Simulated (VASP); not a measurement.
Wanted: the native input for a VASP 6.6.1 run.

- Task: single point
- Functional: PBE
- Potentials or basis: VASP PAW PBE potentials, release 64 (Si, Ge_d, C)
- Cutoff: 520 eV
- k mesh: 1 × 1 × 1
- Occupations: fermi-dirac, width 0.01 eV
- Spin: no spin polarisation
- Dipole correction: no
- Further INCAR settings: LREAL = Auto; ALGO = Normal; EDIFF = 1e-06; NBANDS = 88

The structure of Si15GeC15 (a cell with a defect) lies in POSCAR:

```
Si15GeC15
1.0
    6.1879230300      0.0000000600      0.0000000000
   -3.0939615600      5.3588985100      0.0000000000
    0.0000000000      0.0000000000     10.1287833600
Si Ge C
15 1 15
Direct
    0.3285067960      0.1656812448      0.9399677787
   -0.0089633875     -0.0064172016      0.6915548503
    0.0003964613      0.0016570803      0.1870950834
    0.3285058440      0.6644059238      0.9399634907
    0.1562641629      0.8289142168      0.4408172002
   -0.0089672444      0.4990195721      0.6915587734
    0.0003858163      0.5003249771      0.1870872183
    0.8282227374      0.1649071310      0.9390124483
    0.7061900759      0.2877831830      0.4235072068
    0.4883277548     -0.0050437432      0.6909711788
    0.4965713476     -0.0009161705      0.1856795356
    0.8286663371      0.6651257992      0.9396379770
    0.7061684053      0.9199668753      0.4235148258
    0.4881101246      0.4948477423      0.6969109735
    0.5018602696      0.5017158928      0.1887337211
    0.1736440455      0.3375586845      0.4417051078
    0.3239717936      0.1628584962      0.7513712488
    0.1707712389      0.3361885948      0.2420424890
   -0.0044503824     -0.0002661851     -0.0014986176
    0.3239746792      0.6626961821      0.7513679337
    0.1628380930      0.8322075733      0.2493896798
   -0.0025946203      0.5108850260      0.5061943369
   -0.0044489735      0.4974016553     -0.0015052387
    0.8249095998      0.1632405796      0.7479838196
    0.6671142871      0.3326350068      0.2450274458
    0.4765923457     -0.0109043448      0.5055926323
    0.4955029817     -0.0014606174     -0.0018442053
    0.8212757161      0.6614309648      0.7509050886
    0.6671088870      0.8360510100      0.2450298974
   -0.0026095957     -0.0119503932      0.5061988842
    0.4973016903      0.4994424994      0.0004377794
```

One way to write it, as run:

INCAR

```
PREC = Accurate ; ENCUT = 520
EDIFF = 1E-6 ; ISMEAR = -1
SIGMA = 0.01 ; LREAL = Auto
LASPH = T ; NELM = 120
ALGO = Normal ; ISIF = 2
LWAVE = F ; LCHARG = F
GGA = PE ; NBANDS = 88
GGA_COMPAT = F
```

KPOINTS

```
Automatic mesh
0
Gamma
  1 1 1
```

Potentials or basis: VASP PAW PBE potentials, release 64 (Si, Ge_d, C).

Run with:

```sh
$ cat potpaw_PBE.64/Si/POTCAR potpaw_PBE.64/Ge_d/POTCAR potpaw_PBE.64/C/POTCAR > POTCAR
$ mpirun -np 1 vasp_gam > vasp.out
```

It gave:

* Pressure: 7.2 GPa
* Largest force: 0.023 eV/Å
* Band gap on the k mesh: 0.68 eV

Caveat: the k points lie up to 1.17 Å⁻¹ apart, too coarse for converged energies, forces and pressures.

Run time: 92 s on 1 thread of Intel(R) Xeon(R) Processor (Emerald Rapids) (shared host), peak memory 0.4 GiB.
